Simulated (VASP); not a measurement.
Here is a VASP 6.6.1 calculation.

Contents of INCAR:

```
SYSTEM = SnTe
PREC     = Accurate       ! precision mode
ENCUT    = 520            ! plane-wave cutoff, eV
EDIFF    = 1E-6           ! SCF threshold, eV
ISMEAR   = 0              ! smearing method
SIGMA    = 0.03           ! smearing width, eV
LREAL    = .FALSE.        ! projectors in reciprocal space
LASPH    = .TRUE.         ! aspherical terms in the spheres
NELM     = 80             ! most SCF steps
ALGO     = Normal         ! electronic algorithm
ISIF     = 2              ! what is computed and relaxed
LWAVE    = .FALSE.        ! write WAVECAR
LCHARG   = .TRUE.         ! write CHGCAR
GGA      = PE             ! functional
LELF     = .TRUE.         ! ELF
LVHAR    = .TRUE.       
NBANDS   = 17             ! bands
```

KPOINTS

```
Automatic mesh
0
G
  10 10 10
  0 0 0
```

File POSCAR:

```
SnTe
1.0
    0.0000000000      3.1260158730      3.1260158730
    3.1260158730      0.0000000000      3.1260158730
    3.1260158730      3.1260158730      0.0000000000
Sn Te
1 1
Direct
    0.0143473360     -0.0143473360     -0.0143473360
    0.4866522551      0.5133477449      0.5133477449
```

Potentials or basis: VASP PAW PBE potentials, release 64 (Sn_d, Te).

Run with:

```sh
$ cat potpaw_PBE.64/Sn_d/POTCAR potpaw_PBE.64/Te/POTCAR > POTCAR
$ mpirun -np 1 vasp_std > vasp.out
```

**Question.** What does it give for the band gap on the k mesh?

**Answer.** 0.48 eV.

**Question.** Predict the largest force.

**Answer.** 0.207 eV/Å.

**Question.** What does it give for the pressure?

**Answer.** 4.0 GPa.

Stress tensor (GPa, compression positive):
```
4.67 0.00 0.00
0.00 3.60 0.00
0.00 0.00 3.60
```

Caveat: the cell differs from its parent crystal (atoms displaced along a vibrational mode, the cell strained); the cell stands under pressure; semilocal functionals underestimate gaps, and a narrow one can read as zero; spin-orbit coupling is left out, which moves the levels of the heavy elements. A k mesh can miss the band edges.

The PBE single point behind this (2 atoms in its input) took 39 s of wall time on one MPI rank of Intel Xeon 6975P-C (Granite Rapids). The host was shared with other jobs, which can slow a run.
